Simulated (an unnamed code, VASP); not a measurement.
# Fe in VASP and in the unnamed code

INCAR

```
  PREC = Accurate
  ENCUT = 600
  EDIFF = 1E-6
  ISMEAR = -1
  SIGMA = 0.05
  LREAL = F
  LASPH = T
  NELM = 150
  ALGO = Normal
  ISIF = 3
  LWAVE = F
  LCHARG = F
  ISPIN = 2
  MAGMOM = 3
  LORBIT = 11
  LMAXMIX = 4
  GGA = RE
  IBRION = 2
  NSW = 60
  EDIFFG = -0.01
```

The input KPOINTS:

```
regular mesh
0
Gamma
  13 13 13
```

Contents of POSCAR:

```
Fe
1.0
    0.0000000000      1.9417396906      1.9651051623
    1.4984397099      0.0000000000      1.9651051623
    1.4984397099      1.9417396906      0.0000000000
Fe
1
Direct
    0.0000000000      0.0000000000      0.0000000000
```

File input.yaml:

```yaml
crystal:
  lattice:
    - [0.0, 1.9417396906, 1.9651051623]
    - [1.4984397099, 0.0, 1.9651051623]
    - [1.4984397099, 1.9417396906, 0.0]
  atoms:
    - { symbol: Fe, position: [0.0, 0.0, 0.0], spin: 3.0 }
hamiltonian:
  xc: revpbe
  pseudopotentials: { kind: paw }
magnetization:
  spin_polarized: true
kpoints:
  mp_grid: { grid: [13, 13, 13] }
scf:
  occupations: { method: fermi_dirac, width: 0.05 }
output:
  forces: true
  stress: true
  eigenvalues: true
relax:
  f_tol: 0.01
  max_steps: 40
  cell: { stress_tol: 0.05 }
```

Alike in both runs: task relaxation of cell and atoms; functional revPBE; k mesh 13 × 13 × 13; occupations fermi-dirac, width 0.05 eV; collinear spin.

```csv
,VASP,unnamed code
version,VASP 6.6.1,unnamed code
potentials or method,"VASP PAW PBE potentials, release 64 (Fe)",unnamed-code PAW
plane-wave cutoff (eV),600,420
valence electrons in the cell,8,16
```

The unnamed code gave:

| Item | Value |
| --- | --- |
| gap on the k mesh at the Fermi level, each at its own relaxed structure (eV) | none |
| net moment per atom (μB) | 2.17 |
| size of the moment on the site where the two differ most (μB) | 2.23 |
| relaxed volume (Å³/atom) | 11.57 |
| relaxed length of the cell vector where the two differ most in proportion (Å) | 2.468 |

Task: Estimate VASP's values.

Result: gap on the k mesh at the Fermi level, each at its own relaxed structure (eV): none; net moment per atom (μB): 2.20; size of the moment on the site where the two differ most (μB): 2.20; relaxed volume (Å³/atom): 11.58; relaxed length of the cell vector where the two differ most in proportion (Å): 2.469.

VASP's potentials were made for PBE, not for revPBE. Site moments also hang on the region over which each program counts them. A gap of «none» marks a metal or a gap that the smearing closes. VASP's potentials hold 8 valence electrons a cell and the unnamed code's 16, so a difference there can come from the potentials and not from the codes.

Noted on the unnamed code's run: the plane-wave basis is chosen anew once the cell has moved, so the energies of steps on either side of that aren't comparable.

How long it took:

|  | VASP | unnamed code |
| --- | --- | --- |
| wall time | not given | 29 s |
| run on | 1 core | 2 threads |
| processor | Intel Xeon Platinum 8488C (Sapphire Rapids) | Intel Xeon Platinum 8488C (Sapphire Rapids) |
| launch command | `mpirun -np 1 vasp_std > vasp.out` | `dft run input.yaml --threads 2 --pin off --max-ram 5632MiB --backend cpu --events-out ev --progress --plain --runs-dir out` |

Each run was timed once on a shared host, so it is rough. The unnamed code's time covers its whole relaxation, of 8 steps. The unnamed code was a development build.
